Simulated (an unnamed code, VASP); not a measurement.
# Si5Ge in VASP and in the unnamed code

The input POSCAR:

```
Si5Ge
1.0
    4.9097235908     -0.0000000029      0.0000000000
   -2.4548617929      4.2519453566      0.0000000000
    0.0000000000      0.0000000000      4.4358314861
Si Ge
5 1
Direct
    0.3640533221      0.3640533221      0.0000000000
    0.0000000000      0.6359466779      0.0000000000
    0.6359466779      0.0000000000      0.0000000000
    0.6666666667      0.3333333333      0.5000000000
    0.3333333333      0.6666666667      0.5000000000
    0.0000000000      0.0000000000      0.5000000000
```

INCAR.step1

```
ALGO = Normal
EDIFF = 1E-5
ENCUT = 550
GGA = PE
GGA_COMPAT = F
ISMEAR = 0
LASPH = T
LCHARG = F
LREAL = F
LWAVE = T
NBANDS = 26
NELM = 120
PREC = Accurate
SIGMA = 0.1
```

The input INCAR.step2:

```
ALGO = Normal
EDIFF = 1E-6
ENCUT = 550
GGA_COMPAT = F
ISIF = 2
ISMEAR = 0
ISTART = 1
LASPH = T
LCHARG = F
LMIXTAU = T
LREAL = F
LWAVE = F
METAGGA = R2SCAN
NBANDS = 26
NELM = 120
PREC = Accurate
SIGMA = 0.1
```

The input KPOINTS:

```
k-points
0
Gamma
  12 12 10
```

Input for the unnamed code:

```yaml
crystal:
  lattice:
    - [4.9097235908, -2.9e-09, 0.0]
    - [-2.4548617929, 4.2519453566, 0.0]
    - [0.0, 0.0, 4.4358314861]
  atoms:
    - { symbol: Si, position: [0.3640533221, 0.3640533221, 0.0] }
    - { symbol: Si, position: [0.0, 0.6359466779, 0.0] }
    - { symbol: Si, position: [0.6359466779, 0.0, 0.0] }
    - { symbol: Si, position: [0.6666666667, 0.3333333333, 0.5] }
    - { symbol: Si, position: [0.3333333333, 0.6666666667, 0.5] }
    - { symbol: Ge, position: [0.0, 0.0, 0.5] }
kpoints:
  mp_grid: { grid: [12, 12, 10] }
hamiltonian:
  xc: r2scan
scf:
  occupations: { method: gaussian, width: 0.1 }
  algorithm: density_mixing
  mixing: { preconditioner: kerker_dos }
output:
  forces: true
  eigenvalues: true
  stress: true
```

Alike in both runs: task single point; functional r2SCAN; k mesh 12 × 12 × 10; occupations gaussian, width 0.1 eV; no spin polarisation.

|  | VASP | unnamed code |
| --- | --- | --- |
| version | VASP 6.6.1 | unnamed code |
| potentials or method | VASP PAW PBE potentials, release 64 (Si, Ge_d) | scalar-relativistic, plane waves, PAW |
| plane-wave cutoff (eV) | 550 | 500 |
| valence electrons in the cell | 34 | 34 |

The unnamed code gave:

```
gap on the k mesh at the Fermi level (eV)                     : none
pressure (GPa)                                                : -2.7
traceless stress, the component that is largest in VASP (GPa) : 0.05
rms of the force components (eV/Å)                            : 0.038
```

**Question.** Which values does VASP return?

**Answer.** gap on the k mesh at the Fermi level (eV): none; pressure (GPa): -2.7; traceless stress, the component that is largest in VASP (GPa): 0.05; rms of the force components (eV/Å): 0.039.

VASP's potentials were made for PBE, not for r2SCAN. Atom by atom the forces differ by 0.001 eV/Å (rms over components). A gap of «none» marks a metal or a gap that the smearing closes. With one functional, cell and mesh, what is left measures potentials, basis and numerics.

Time and hardware:

|  | VASP | unnamed code |
| --- | --- | --- |
| wall time | not given | 67 s |
| run on | 1 core | 1 thread |
| processor | virtual AMD Turin | AMD EPYC (Zen 3) |
| launch command | `mpirun -np 1 vasp_std > vasp.out` | `dft run input.yaml --threads 1 --pin off --max-ram 2560MiB --backend cpu --events-out ev --progress --plain --runs-dir out` |

Each time is that of a single run on a shared host, so it is rough. A run may also have computed things that aren't shown. The unnamed code was a development build.
